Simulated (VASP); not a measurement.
Input of a VASP 6.6.1 run:

File INCAR:

```
SYSTEM = MgAlCu3Se4
ALGO     = Normal         ! electronic algorithm
EDIFF    = 1E-6           ! SCF threshold, eV
ENCUT    = 600            ! plane-wave cutoff, eV
GGA      = PS             ! functional
GGA_COMPAT= .False.      
ISIF     = 2              ! what is computed and relaxed
ISMEAR   = 0              ! smearing method
LASPH    = .True.         ! aspherical terms in the spheres
LCHARG   = .False.        ! write CHGCAR
LDAU     = .True.         ! DFT+U
LDAUJ    = 0 0 0 0      
LDAUL    = -1 -1 2 -1     ! shell
LDAUPRINT= 1            
LDAUTYPE = 2            
LDAUU    = 0 0 4 0        ! U, eV
LMAXMIX  = 4              ! l up to which the mixer works
LREAL    = .False.        ! projectors in reciprocal space
LWAVE    = .False.        ! write WAVECAR
NBANDS   = 41             ! bands
NELM     = 200            ! most SCF steps
PREC     = Accurate       ! precision mode
SIGMA    = 0.01           ! smearing width, eV
```

The input KPOINTS:

```
k-points
0
Gamma
  3 3 3
  0 0 0
```

File POSCAR:

```
MgAlCu3Se4
1.0
    5.7854950000      0.0000000000      0.0000000000
    0.0000000000      5.7854950000      0.0000000000
    0.0000000000      0.0000000000      5.7854950000
Mg Al Cu Se
1 1 3 4
Direct
    0.5000000000      0.5000000000      0.5000000000
    0.0000000000      0.0000000000      0.0000000000
    0.0000000000      0.5000000000      0.0000000000
    0.0000000000      0.0000000000      0.5000000000
    0.5000000000      0.0000000000      0.0000000000
    0.2419470000      0.2419470000      0.2419470000
    0.7580530000      0.7580530000      0.2419470000
    0.2419470000      0.7580530000      0.7580530000
    0.7580530000      0.2419470000      0.7580530000
```

Potentials or basis: VASP PAW PBE potentials, release 64 (Mg, Al, Cu, Se).

The run is started by

```bash
$ cat potpaw_PBE.64/Mg/POTCAR potpaw_PBE.64/Al/POTCAR potpaw_PBE.64/Cu/POTCAR potpaw_PBE.64/Se/POTCAR > POTCAR
$ mpirun -np 1 vasp_std > vasp.out
```

(1) What does it give for the largest force?

(2) Estimate the pressure.

(3) Predict the band gap on the k mesh.

Answers

(1) 0.198 eV/Å.

(2) -2.6 GPa.

(3) 0.12 eV.

Caveat: semilocal functionals underestimate gaps, and a narrow one can read as zero; the PAW data sets were made with another functional, which shifts forces and pressure a little.

Time and hardware: the PBEsol+U single point behind this (9 atoms in its input) took 71 s of wall time on one MPI rank of Intel Xeon 8481C. The host was shared with other jobs.
